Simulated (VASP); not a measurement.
Here is a VASP 6.6.1 calculation.

Contents of POSCAR:

```
ZrO2
1.0
    0.0000000000      2.5350000000      2.5350000000
    2.5350000000      0.0000000000      2.5350000000
    2.5350000000      2.5350000000      0.0000000000
Zr O
1 2
Direct
    0.0000000000      0.0000000000      0.0000000000
    0.2500000000      0.2500000000      0.2500000000
    0.7500000000      0.7500000000      0.7500000000
```

The input INCAR.step1:

```
SYSTEM = ZrO2
  PREC = Accurate
  ENCUT = 520
  EDIFF = 1E-5
  ISMEAR = 0
  SIGMA = 0.01
  LREAL = .FALSE.
  LASPH = .TRUE.
  NELM = 120
  ALGO = Normal
  ISIF = 2
  LWAVE = .TRUE.
  LCHARG = .FALSE.
  GGA = PE
  NBANDS = 19
  GGA_COMPAT = .FALSE.
```

The input INCAR.step2:

```
SYSTEM = ZrO2
  PREC = Accurate
  ENCUT = 520
  EDIFF = 1E-6
  ISMEAR = 0
  SIGMA = 0.01
  LREAL = .FALSE.
  LASPH = .TRUE.
  NELM = 120
  ALGO = Normal
  ISIF = 2
  LWAVE = .FALSE.
  LCHARG = .FALSE.
  GGA = PE
  LHFCALC = .TRUE.
  AEXX = 0.35
  HFSCREEN = 0.20786987370883472
  PRECFOCK = Normal
  ISTART = 1
  NBANDS = 19
  GGA_COMPAT = .FALSE.
```

File KPOINTS:

```
Automatic mesh
0
G
  4 4 4
  0 0 0
```

Potentials or basis: VASP PAW PBE potentials, release 64 (Zr_sv, O).

Run with:

```console
$ cat potpaw_PBE.64/Zr_sv/POTCAR potpaw_PBE.64/O/POTCAR > POTCAR
$ cp INCAR.step1 INCAR
$ mpirun -np 1 vasp_std > vasp.out
$ cp INCAR.step2 INCAR
$ mpirun -np 1 vasp_std > vasp.out
```

Q: What does it give for the band gap on the k mesh?

A: 5.70 eV (least direct gap 6.08 eV).

Q: Estimate the pressure.

A: -2.1 GPa.

Caveat: the k points lie up to 0.54 Å⁻¹ apart; the PAW data sets were made with another functional, which shifts forces and pressure a little. A k mesh can miss the band edges.

Time and hardware: the VASP run behind this (3 atoms in its input) took 16 min of wall time on one MPI rank of Intel Xeon 8259CL. The host was shared with other jobs.
